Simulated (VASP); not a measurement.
Here is a VASP 6.6.1 calculation.

Contents of INCAR:

```
SYSTEM = InP
PREC = Accurate
ENCUT = 520
EDIFF = 1E-6
ISMEAR = 0
SIGMA = 0.01
LREAL = .False.
LASPH = .True.
NELM = 80
ALGO = Normal
ISIF = 2
LWAVE = .False.
LCHARG = .False.
GGA = PE
NBANDS = 16
```

KPOINTS

```
Automatic mesh
0
Gamma
  4 4 4
  0 0 0
```

The input POSCAR:

```
InP
1.0
   -0.0620145514      2.9508488361      2.9508488361
    2.9508488361     -0.0620145514      2.9508488361
    2.9508488361      2.9508488361     -0.0620145514
In P
1 1
Direct
   -0.0016536349     -0.0016536349     -0.0016536349
    0.2516536349      0.2516536349      0.2516536349
```

Potentials or basis: VASP PAW PBE potentials, release 64 (In_d, P).

Command:

```sh
$ cat potpaw_PBE.64/In_d/POTCAR potpaw_PBE.64/P/POTCAR > POTCAR
$ mpirun -np 1 vasp_std > vasp.out
```

Estimate the largest force.

0.003 eV/Å.

What does it give for the pressure?

0.0 GPa.

What does it give for the band gap on the k mesh?

0.30 eV, direct.

Stress tensor (GPa, compression positive):
```
-0.01  0.82  0.82
 0.82 -0.01  0.82
 0.82  0.82 -0.01
```

Caveat: the k points lie up to 0.45 Å⁻¹ apart; the cell differs from its parent crystal (epitaxial 111 strain +2.0%); spin-orbit coupling is left out, which moves the levels of the heavy elements.

The PBE single point behind this (2 atoms in its input) took 10 s (wall time) on one MPI rank of Intel Xeon 8259CL. The host was shared with other jobs, which can slow a run.
